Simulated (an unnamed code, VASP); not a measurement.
## Two plane-wave programs on TaN

```
Ta N
1.0
     3.10932    0.00000    0.00000
    -1.55466    2.69275    0.00000
     0.00000    0.00000    6.02010
Ta N
2 2
Direct
  0.33333 0.66667 0.03049
  0.66667 0.33333 0.53049
  0.33333 0.66667 0.35451
  0.66667 0.33333 0.85451
```

Alike in both runs: task single point; functional PBE; k mesh 18 × 18 × 8; occupations gaussian, width 0.15 eV; no spin polarisation.

|  | VASP | unnamed code |
| --- | --- | --- |
| version | VASP 6.6.1 | unnamed code |
| potentials or method | VASP PAW PBE potentials, release 64 (Ta_sv_GW, N) | scalar-relativistic, plane waves, PAW |
| plane-wave cutoff (eV) | 700 | 520 |
| valence electrons in the cell | 36 | 36 |

```tsv
	VASP	unnamed code	unnamed code less VASP
gap on the k mesh at the Fermi level (eV)	none	none	-
pressure (GPa)	11.6	11.4	-0.14
traceless stress, the component that is largest in VASP (GPa)	3.01	2.73	-0.282
rms of the force components (eV/Å)	0.040	0.033	-0.0071
```

Atom by atom the forces differ by 0.007 eV/Å (rms over components). A gap of «none» marks a metal or a gap that the smearing closes.

Spin-orbit coupling is off throughout.

How long it took:

|  | VASP | unnamed code |
| --- | --- | --- |
| wall time | not given | 22 s |
| run on | 1 core | 2 threads |
| processor | AMD EPYC 7R13 (Zen 3) | Arm Neoverse N1 |
| launch command | `mpirun -np 1 vasp_std > vasp.out` | `dft run input.yaml --threads 2 --pin off --max-ram 4096MiB --backend cpu --events-out ev --progress --plain --runs-dir out` |

Each run was timed once on a shared host, so it is rough. A run may also have computed things that aren't shown. The unnamed code was a development build.
